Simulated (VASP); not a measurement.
# BAs (F-43m) in VASP: further runs

Aim: see how the results for BAs move with the level of theory and the settings. Levels: PBE, LDA, PBEsol. Tasks: single point.

Program: VASP 6.6.1. These are calculated values, not measurements. Logs are shortened: lines on timing, memory, paths and dates and some standing lists are left out, and cuts for length are marked.

## 1. The cell of the first run

Symmetry: F-43m, No. 216, cubic system. The conventional cell has a = 4.784 Å, b = 4.784 Å, c = 4.784 Å, α = 90.00°, β = 90.00°, γ = 90.00°. B (site symmetry -43m) has 4 As at 2.07 Å within 2.7 Å. Within 2.7 Å of As (site symmetry -43m) lie 4 B at 2.07 Å.

## 2. Single point, PBE

INCAR reads:

```
SYSTEM = BAs
PREC     = Accurate       ! precision mode
ENCUT    = 500            ! plane-wave cutoff, eV
EDIFF    = 1E-6           ! SCF threshold, eV
ISMEAR   = 0              ! smearing method
SIGMA    = 0.01           ! smearing width, eV
LREAL    = .False.        ! projectors in reciprocal space
LASPH    = .True.         ! aspherical terms in the spheres
NELM     = 120            ! most SCF steps
ALGO     = Normal         ! electronic algorithm
ISIF     = 2              ! what is computed and relaxed
LWAVE    = .False.        ! write WAVECAR
LCHARG   = .False.        ! write CHGCAR
GGA      = PE             ! functional
NBANDS   = 11             ! bands
GGA_COMPAT= .False.
```

KPOINTS reads:

```
Automatic mesh
0
Gamma
  4 4 4
  0 0 0
```

POSCAR reads:

```
BAs
1.0
    0.0000000000      2.3918698977      2.3918698977
    2.3918698977      0.0000000000      2.3918698977
    2.3918698977      2.3918698977      0.0000000000
B As
1 1
Direct
    0.0000000000      0.0000000000      0.0000000000
    0.2500000000      0.2500000000      0.2500000000
```

Potentials or basis: VASP PAW PBE potentials, release 64 (B, As).

Command:

```sh
$ cat potpaw_PBE.64/B/POTCAR potpaw_PBE.64/As/POTCAR > POTCAR
$ mpirun -np 1 vasp_std > vasp.out
```

OUTCAR:

```text
SYSTEM = BAs
   PREC = Accurate
   ENCUT = 500
   EDIFF = 1E-6
   ISMEAR = 0
   LREAL = .False.
   LASPH = .True.
   NELM = 120
   ISIF = 2
   GGA = PE

 ion  position               nearest neighbor table
   1  0.000  0.000  0.000-   2 2.07   2 2.07   2 2.07   2 2.07
   2  0.250  0.250  0.250-   1 2.07   1 2.07   1 2.07   1 2.07

  LATTYP: Found a face centered cubic cell.
 ALAT       =     4.7837397954

  Lattice vectors:

 A1 = (   0.0000000000,   2.3918698977,   2.3918698977)
 A2 = (   2.3918698977,   0.0000000000,   2.3918698977)
 A3 = (   2.3918698977,   2.3918698977,   0.0000000000)

Analysis of symmetry for initial positions (statically):
=====================================================================
 Subroutine PRICEL returns:
 Original cell was already a primitive cell.

 Routine SETGRP: Setting up the symmetry group for a
 face centered cubic supercell.

 Subroutine GETGRP returns: Found 24 space group operations
 (whereof 24 operations were pure point group operations)
 out of a pool of 48 trial point group operations.

The static configuration has the point symmetry T_d .

Analysis of symmetry for dynamics (positions and initial velocities):
=====================================================================
 Subroutine PRICEL returns:
 Original cell was already a primitive cell.

 Routine SETGRP: Setting up the symmetry group for a
 face centered cubic supercell.

 Subroutine GETGRP returns: Found 24 space group operations
 (whereof 24 operations were pure point group operations)
 out of a pool of 48 trial point group operations.

The dynamic configuration has the point symmetry T_d .

 Subroutine INISYM returns: Found 24 space group operations
 (whereof 24 operations are pure point group operations),
 and found     1 'primitive' translations

----------------------------------------------------------------------------------------

                                     Primitive cell

  volume of cell :      27.3680

  direct lattice vectors                    reciprocal lattice vectors
     0.000000000  2.391869898  2.391869898    -0.209041470  0.209041470  0.209041470
     2.391869898  0.000000000  2.391869898     0.209041470 -0.209041470  0.209041470
     2.391869898  2.391869898  0.000000000     0.209041470  0.209041470 -0.209041470

  length of vectors
     3.382614849  3.382614849  3.382614849     0.362070447  0.362070447  0.362070447

[... 70 lines left out ...]
   ISYM   =      2    0-nonsym 1-usesym 2-fastsym
   POTIM  = 0.5000    time-step for ionic-motion
   TEBEG  =    0.0;   TEEND  =   0.0 temperature during run
   PSTRESS=    0.0 pullay stress
   NELECT =       8.0000    total number of electrons
   NUPDOWN=      -1.0000    fix difference up-down
   EMIN   =  10.00;   EMAX   =-10.00  energy-range for DOS
   EFERMI =   0.00;   METHOD = LEGACY
   ISMEAR =     0;   SIGMA  =   0.01  broadening in eV -4-tet -1-fermi 0-gaus
   EFERMI_NEDOS =   21; number of points for ismear=-14 and -15
   IALGO  =     38    algorithm
   IMIX   =      4    mixing-type and parameters
     AMIX     =   0.40;   BMIX     =  1.00
     AMIX_MAG =   1.60;   BMIX_MAG =  1.00
  volume/ion in A,a.u.               =      13.68        92.34
  Fermi-wavevector in a.u.,A,eV,Ry     =   1.086486  2.053160 16.061008  1.180451
  Thomas-Fermi vector in A             =   2.222623
   LORBIT       =      0    0 simple, 1 ext, 2 COOP (PROOUT), +10 PAW based schemes
   GGA     = PE    functional components
   LHFCALC =     F    Hartree Fock is set to
   AEXX    =    0.0000 exact exchange contribution
   IVDW    =     0    specifies the selected vdW correction
   LEPSILON=     F    determine dielectric tensor
   LRPA    =     F    only Hartree local field effects (RPA)
 non-spin polarized calculation
 Gauss-broadening in eV      SIGMA  =   0.01
  energy-cutoff  :      500.00
  volume of cell :       27.37
 maximum number of plane-waves:       725
 NGX is ok and might be reduce to    28
   NGX = 13   NGY = 13   NGZ = 13

 number of electron       8.0000000 magnetization

 Free energy of the ion-electron system (eV)
  ---------------------------------------------------
  ext. energy  EPLUGINS =         0.00000000
  ---------------------------------------------------
  free energy    TOTEN  =       -11.23018593 eV

  energy without entropy =      -11.23018593  energy(sigma->0) =      -11.23018593

 E-fermi :   6.2501     XC(G=0): -10.5443

 val. band max:        6.1196241102   @ k =   0.0000   0.0000   0.0000
 cond. band min:       7.5351511369   @ k =   0.5000   0.5000   0.0000
 fundamental gap:      1.4155270267
 Fermi energy:         6.2500801616

 k-point     1 :       0.0000    0.0000    0.0000
  band No.  band energies     occupation
      1      -9.2550      2.00000
      2       6.1196      2.00000
      3       6.1196      2.00000
      4       6.1196      2.00000
      5       9.3741      0.00000
      6       9.3741      0.00000
      7       9.3741      0.00000
      8      10.7560      0.00000
      9      15.6769      0.00000
     10      19.0272      0.00000
     11      19.0272      0.00000
[... 85 lines left out ...]
 k-point     8 :      -0.2500    0.5000    0.2500
  band No.  band energies     occupation
      1      -4.9258      2.00000
      2      -1.9311      2.00000
      3       0.6411      2.00000
      4       0.9354      2.00000
      5      11.3538      0.00000
      6      12.0297      0.00000
      7      12.8956      0.00000
      8      13.1130      0.00000
      9      18.3673      0.00000
     10      21.5965      0.00000
     11      21.7645      0.00000

------------------------ aborting loop because EDIFF is reached ----------------------------------------

  FORCE on cell =-STRESS in cart. coord.  units (eV):
  Direction    XX          YY          ZZ          XY          YZ          ZX
  --------------------------------------------------------------------------------------
  -------------------------------------------------------------------------------------
  Total        0.5832123      0.5832123      0.5832123     -0.0000000     -0.0000000      0.0000000
  in kB       34.1424435     34.1424435     34.1424435     -0.0000000     -0.0000000      0.0000000
  external PRESSURE =      34.1424435 kB  Pullay stress =       0.0000000 kB

 VOLUME and BASIS-vectors are now :
 -----------------------------------------------------------------------------
  energy-cutoff  :      500.00
  volume of cell :       27.37
      direct lattice vectors                 reciprocal lattice vectors
     0.000000000  2.391869898  2.391869898    -0.209041470  0.209041470  0.209041470
     2.391869898  0.000000000  2.391869898     0.209041470 -0.209041470  0.209041470
     2.391869898  2.391869898  0.000000000     0.209041470  0.209041470 -0.209041470

 POSITION                                       TOTAL-FORCE (eV/Angst)
 -----------------------------------------------------------------------------------
      0.00000      0.00000      0.00000         0.000000      0.000000      0.000000
      1.19593      1.19593      1.19593        -0.000000     -0.000000     -0.000000
 -----------------------------------------------------------------------------------
    total drift:                               -0.000000     -0.000000     -0.000000

  FREE ENERGIE OF THE ION-ELECTRON SYSTEM (eV)
  ---------------------------------------------------
  free  energy   TOTEN  =       -11.2301859300 eV

  energy  without entropy=      -11.2301859300  energy(sigma->0) =      -11.23018593
```

OSZICAR:

```text
N       E                     dE             d eps       ncg     rms          rms(c)
DAV:   1     0.128405627383E+02    0.12841E+02   -0.37853E+03   176   0.611E+02
DAV:   2    -0.112865742185E+02   -0.24127E+02   -0.22510E+02   262   0.103E+02
DAV:   3    -0.118949530657E+02   -0.60838E+00   -0.60735E+00   218   0.157E+01
DAV:   4    -0.118963625198E+02   -0.14095E-02   -0.14094E-02   205   0.877E-01
DAV:   5    -0.118963647685E+02   -0.22487E-05   -0.22487E-05   209   0.368E-02    0.497E+00
DAV:   6    -0.112990880754E+02    0.59728E+00   -0.16613E+00   185   0.522E+00    0.240E+00
DAV:   7    -0.112366953987E+02    0.62393E-01   -0.19227E-01   203   0.217E+00    0.101E+00
DAV:   8    -0.112295988554E+02    0.70965E-02   -0.23187E-02   188   0.861E-01    0.105E-01
DAV:   9    -0.112299890062E+02   -0.39015E-03   -0.89147E-04   206   0.166E-01    0.627E-02
DAV:  10    -0.112301800371E+02   -0.19103E-03   -0.23807E-04   190   0.943E-02    0.121E-02
DAV:  11    -0.112301854545E+02   -0.54174E-05   -0.52030E-06   214   0.153E-02    0.989E-03
DAV:  12    -0.112301859300E+02   -0.47549E-06   -0.31702E-06   185   0.987E-03
   1 F= -.11230186E+02 E0= -.11230186E+02  d E =-.324122E-77
```

Wall time 3.8 s (1 thread of Intel Xeon Platinum 8375C at 2.90GHz (Ice Lake), shared host); peak memory 0.15 GiB.

What came out:

```yaml
Free_energy: -11.2302 eV
Pressure: 3.4 GPa
Band_gap_on_the_k_mesh: 1.42 eV, indirect (least direct gap 3.25 eV)
```

Caveat: the k points lie up to 0.57 Å⁻¹ apart. A k mesh can miss the band edges.

## 3. Single point, LDA

INCAR reads:

```
SYSTEM = BAs
PREC = Accurate
ENCUT = 500
EDIFF = 1E-6
ISMEAR = 0
SIGMA = 0.01
LREAL = .False.
LASPH = .True.
NELM = 120
ALGO = Normal
ISIF = 2
LWAVE = .False.
LCHARG = .False.
NBANDS = 11
GGA_COMPAT = .False.
```

KPOINTS is that of step 2.

POSCAR is that of step 2.

Potentials or basis: VASP PAW LDA potentials, release 64 (B, As).

Command:

```sh
$ cat potpaw_LDA.64/B/POTCAR potpaw_LDA.64/As/POTCAR > POTCAR
$ mpirun -np 1 vasp_std > vasp.out
```

It took 2.6 s on 1 thread of Intel Xeon Platinum 8375C at 2.90GHz (Ice Lake), shared host; peak memory 0.13 GiB.

The run converged. Its results:

- Free energy: -12.7391 eV
- Pressure: -3.1 GPa
- Band gap on the k mesh: 1.32 eV, indirect (least direct gap 3.23 eV)

Levels at points of the mesh, in eV from the valence-band top:
| k point | band 1 | band 2 | band 3 | band 4 | band 5 | band 6 | band 7 | band 8 |
| --- | --- | --- | --- | --- | --- | --- | --- | --- |
| (0.00, 0.00, 0.00) | -15.35 | 0.00 | 0.00 | 0.00 | 3.23 | 3.23 | 3.23 | 4.64 |
| (0.50, 0.00, 0.00) | -12.51 | -8.74 | -1.81 | -1.81 | 2.66 | 4.72 | 4.72 | 8.66 |
| (0.50, 0.50, 0.00) | -11.23 | -8.41 | -4.07 | -4.07 | 1.32 | 1.39 | 11.19 | 11.19 |

Caveat: the k points lie up to 0.57 Å⁻¹ apart.

## 4. Single point, PBEsol

INCAR reads:

```
PREC     = Accurate       # precision mode
ENCUT    = 500            # plane-wave cutoff, eV
EDIFF    = 1E-6           # SCF threshold, eV
ISMEAR   = 0              # smearing method
SIGMA    = 0.01           # smearing width, eV
LREAL    = False          # projectors in reciprocal space
LASPH    = True           # aspherical terms in the spheres
NELM     = 120            # most SCF steps
ALGO     = Normal         # electronic algorithm
ISIF     = 2              # what is computed and relaxed
LWAVE    = False          # write WAVECAR
LCHARG   = True           # write CHGCAR
GGA      = PS             # functional
LELF     = True           # ELF
LVHAR    = True         
NBANDS   = 11             # bands
GGA_COMPAT= False
```

KPOINTS reads:

```
Automatic mesh
0
Gamma
  4 4 4
```

POSCAR is that of step 3.

Potentials or basis: VASP PAW PBE potentials, release 64 (B, As).

Command:

```sh
$ cat potpaw_PBE.64/B/POTCAR potpaw_PBE.64/As/POTCAR > POTCAR
$ mpirun -np 1 vasp_std > vasp.out
```

Wall time 3.9 s (1 thread of Intel Xeon Platinum 8375C at 2.90GHz (Ice Lake), shared host); peak memory 0.15 GiB.

Results (log left out):

```
Free energy            : -12.0194 eV
Pressure               : 0.1 GPa
Band gap on the k mesh : 1.30 eV, indirect (least direct gap 3.22 eV)
```

Levels at points of the mesh, in eV from the valence-band top:
| k point | band 2 | band 3 | band 4 | band 5 | band 6 | band 7 |
| --- | --- | --- | --- | --- | --- | --- |
| (0.00, 0.00, 0.00) | 0.00 | 0.00 | 0.00 | 3.22 | 3.22 | 3.22 |
| (0.50, 0.00, 0.00) | -8.82 | -1.83 | -1.83 | 2.62 | 4.70 | 4.70 |
| (0.50, 0.50, 0.00) | -8.52 | -4.10 | -4.10 | 1.30 | 1.32 | 11.30 |

Caveat: the k points lie up to 0.57 Å⁻¹ apart; the PAW data sets were made with another functional, which shifts forces and pressure a little. A k mesh can miss the band edges.

## 5. Single point, PBE

INCAR reads:

```
SYSTEM = BAs
PREC = Accurate ; ENCUT = 500
EDIFF = 1E-6 ; ISMEAR = 0
SIGMA = 0.01 ; LREAL = .FALSE.
LASPH = .TRUE. ; NELM = 120
ALGO = Normal ; ISIF = 2
LWAVE = .FALSE. ; LCHARG = .TRUE.
GGA = PE ; LELF = .TRUE.
LVHAR = .TRUE. ; NBANDS = 11
GGA_COMPAT = .FALSE.
```

KPOINTS reads:

```
regular mesh
0
G
  6 6 6
  0 0 0
```

POSCAR is that of step 4.

Command:

```sh
$ cat potpaw_PBE.64/B/POTCAR potpaw_PBE.64/As/POTCAR > POTCAR
$ mpirun -np 1 vasp_std > vasp.out
```

Wall time 5.3 s (1 thread of Intel Xeon Platinum 8375C at 2.90GHz (Ice Lake), shared host); peak memory 0.15 GiB.

Results (log left out):

| Property | Result |
| --- | --- |
| Free energy | -11.3897 eV |
| Pressure | 2.9 GPa |
| Band gap on the k mesh | 1.28 eV, indirect (least direct gap 3.27 eV) |

Levels at points of the mesh, in eV from the valence-band top:
```tsv
k point	band 2	band 3	band 4	band 5	band 6	band 7
(0.00, 0.00, 0.00)	0.00	0.00	0.00	3.27	3.27	3.27
(0.50, 0.00, 0.00)	-8.76	-1.82	-1.82	2.67	4.77	4.77
(0.50, 0.50, 0.00)	-8.51	-4.06	-4.06	1.43	1.44	11.33
```

## 6. The runs side by side

| level | potentials or basis | k mesh | gap on the mesh (eV) | pressure (GPa) |
| --- | --- | --- | --- | --- |
| PBE | VASP PAW PBE potentials, release 64 (B, As) | 4 × 4 × 4 | 1.42 | 3.4 |
| LDA | VASP PAW LDA potentials, release 64 (B, As) | 4 × 4 × 4 | 1.32 | -3.1 |
| PBEsol | VASP PAW PBE potentials, release 64 (B, As) | 4 × 4 × 4 | 1.30 | 0.1 |
| PBE | VASP PAW PBE potentials, release 64 (B, As) | 6 × 6 × 6 | 1.28 | 2.9 |

Alike in all rows: task single point; no spin polarisation; cell as given; cutoff (eV) 500; smearing gaussian 0.01 eV.

Caveats: some runs use coarse meshes; the PAW data sets were made with another functional, which shifts forces and pressure a little (some runs).

Total energies depend on the potentials used, so only differences within one code and one set of settings carry meaning.
